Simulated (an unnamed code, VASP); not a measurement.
ZrS2 in VASP and in the unnamed code

```
S Zr
1.0
     3.60630    0.00000    0.00000
    -1.80315    3.12315    0.00000
     0.00000    0.00000   29.60000
S Zr
2 1
Direct
  0.33333 0.66667 0.23679
  0.66667 0.33333 0.33415
  0.00000 0.00000 0.28547
```

Alike in both runs: functional LDA; k mesh 12 × 12 × 1; occupations gaussian, width 0.03 eV; no spin polarisation.

The unnamed code relaxed the structure, and its values are those at the end. VASP's run is a single point on that final structure, the one shown.

```csv
,VASP,unnamed code
version,VASP 6.6.1,unnamed code
potentials or method,"VASP PAW LDA potentials, release 64 (S, Zr_sv), cutoff 400 eV","scalar-relativistic, plane waves, PAW"
valence electrons in the cell,24,24
```

```csv
,VASP,unnamed code,unnamed code less VASP
gap on the k mesh at the Fermi level (eV),0.96,0.96,+0.006
least direct gap on the mesh (eV),1.56,1.57,+0.002
rms of the force components (eV/Å),0.008,0.000,-0.0081
```

LDA's correlation is that of Perdew and Zunger in VASP and of Perdew and Wang (1992) in the unnamed code. The unnamed code's warnings: slab cell height set, structure snapped to symmetry, xc potential rough in thin density.

Cost of the runs:

- unnamed code: 4.9 s of wall time on 4 threads of an AMD EPYC 9R45 (Zen 5), started by `dft run input.yaml --threads 4 --pin off --max-ram 12288MiB --backend cpu --events-out ev --progress --plain --runs-dir out`.

Each time is that of a single run on a host shared with other jobs, which can slow it. The unnamed code's time covers its whole relaxation, of 5 steps. The unnamed code was a development build. These times show the scale of the cost.
